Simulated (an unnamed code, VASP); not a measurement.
## One calculation of Rh, two programs

```
Rh
1.0
     2.26757    0.00000    0.00000
    -1.13379    2.47005    0.00000
     0.00000    0.00000    9.30216
Rh
4
Direct
  0.00000 0.00000 0.00000
  0.33333 0.66667 0.25000
  0.00000 0.00000 0.50000
  0.66667 0.33333 0.75000
```

Change from the starting cell: strain +e along x and -e along y -0.1100, strain +e along z and -e/2 along x and y +0.0733.

Alike in both runs: task single point; functional LDA; k mesh 18 × 18 × 6; occupations gaussian, width 0.15 eV; no spin polarisation.

|  | VASP | unnamed code |
| --- | --- | --- |
| version | VASP 6.6.1 | unnamed code |
| potentials or method | VASP PAW LDA potentials, release 64 (Rh_pv), cutoff 520 eV | scalar-relativistic, plane waves, PAW |
| valence electrons in the cell | 60 | 68 |

The unnamed code gave:

```
gap on the k mesh at the Fermi level (eV)                     : none
pressure (GPa)                                                : 29.5
traceless stress, the component that is largest in VASP (GPa) : 79.91
rms of the force components (eV/Å)                            : 0.160
```

**Question.** What did VASP give for the same quantities?

**Answer.** gap on the k mesh at the Fermi level (eV): none; pressure (GPa): 30.7; traceless stress, the component that is largest in VASP (GPa): 80.65; rms of the force components (eV/Å): 0.163.

LDA's correlation is that of Perdew and Zunger in VASP and of Perdew and Wang (1992) in the unnamed code. Atom by atom the forces differ by 0.003 eV/Å (rms over components). A gap of «none» marks a metal or a gap that the smearing closes. Both programs put the cell under a high pressure, so it lies far from rest at this level. VASP's potentials hold 60 valence electrons a cell and the unnamed code's 68, so a difference there can come from the potentials and not from the codes.

Run times:

|  | VASP | unnamed code |
| --- | --- | --- |
| wall time | not given | 31 s |
| run on | 1 core | 2 threads |
| processor | virtual AMD Turin | Arm Neoverse N1 |
| launch command | `mpirun -np 1 vasp_std > vasp.out` | `dft run input.yaml --threads 2 --pin off --max-ram 4096MiB --backend cpu --events-out ev --progress --plain --runs-dir out` |

Each time is that of a single run on a shared host, so it is rough. A time includes anything else that the run computed. The unnamed code was a development build. These times show the scale of the cost.
